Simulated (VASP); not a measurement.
Here is a VASP 6.6.1 calculation.

The input INCAR:

```
PREC = Accurate
ENCUT = 410
EDIFF = 1E-6
ISMEAR = 0
SIGMA = 0.1
LREAL = F
LASPH = T
NELM = 120
ALGO = Normal
ISIF = 2
LWAVE = F
LCHARG = F
LDIPOL = T
IDIPOL = 3
DIPOL = 0.5 0.5 0.500
GGA = PE
NBANDS = 16
GGA_COMPAT = F
NELMDL = -8
```

File KPOINTS:

```
regular mesh
0
Gamma
  12 12 1
```

The input POSCAR:

```
SiGe
1.0
    4.0990000000      0.0000000000      0.0000000000
   -2.0495000000      3.5498381301      0.0000000000
    0.0000000000      0.0000000000     28.0000000000
Si Ge
1 1
Direct
    0.3333333333      0.6666666667      0.5000000000
    0.6666666667      0.3333333333      0.5000000000
```

Potentials or basis: VASP PAW PBE potentials, release 64 (Si, Ge_d).

Launch:

```bash
$ cat potpaw_PBE.64/Si/POTCAR potpaw_PBE.64/Ge_d/POTCAR > POTCAR
$ mpirun -np 1 vasp_std > vasp.out
```

What does it give for the band gap on the k mesh?

Zero (bands 9 and 10 overlap by 0.73 eV).

The PBE single point behind this (2 atoms in its input) took 2.8 min on one MPI rank of Intel Xeon 8481C. The host was shared with other jobs, which can slow a run.
